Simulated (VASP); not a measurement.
Here is a VASP 6.6.1 calculation.

The input INCAR:

```
SYSTEM = Zr2CO2
ALGO = Normal
DIPOL = 0.5 0.5 0.620
EDIFF = 1E-6
ENCUT = 520
GGA = PS
GGA_COMPAT = .False.
IDIPOL = 3
ISIF = 2
ISMEAR = 0
LASPH = .True.
LCHARG = .False.
LDIPOL = .True.
LREAL = .False.
LWAVE = .False.
NBANDS = 28
NELM = 120
NELMDL = -8
PREC = Accurate
SIGMA = 0.04
```

Contents of KPOINTS:

```
k-points
0
Gamma
  12 12 1
  0 0 0
```

Contents of POSCAR:

```
Zr2CO2
1.0
    3.2644228908      0.0000000000      0.0000000000
   -1.6322114454      2.8270731521      0.0000000000
    0.0000000000      0.0000000000     26.0000000000
O Zr C
2 2 1
Direct
    0.0000000000      0.0000000000      0.5307400687
    0.3333333333      0.6666666667      0.7096416536
    0.3333333333      0.6666666667      0.5662224289
    0.0000000000      0.0000000000      0.6740796640
    0.6666666667      0.3333333333      0.6201466566
```

Potentials or basis: VASP PAW PBE potentials, release 64 (O, Zr_sv, C).

Run with:

```console
$ cat potpaw_PBE.64/O/POTCAR potpaw_PBE.64/Zr_sv/POTCAR potpaw_PBE.64/C/POTCAR > POTCAR
$ mpirun -np 1 vasp_std > vasp.out
```

Problem. Predict the largest force.

Solution. 0.215 eV/Å.

Problem. What does it give for the band gap on the k mesh?

Solution. 0.85 eV (least direct gap 1.83 eV).

Forces on the atoms (eV/Å):
```
O    0.000  0.000  0.023
O    0.000  0.000 -0.052
Zr   0.000  0.000  0.215
Zr   0.000  0.000 -0.191
C    0.000  0.000  0.005
```

Caveat: the PAW data sets were made with another functional, which shifts forces and pressure a little.

Timing: the PBEsol single point behind this (5 atoms in its input) took 3.7 min of wall time on one MPI rank of Intel Xeon (Emerald Rapids). The host was shared with other jobs.
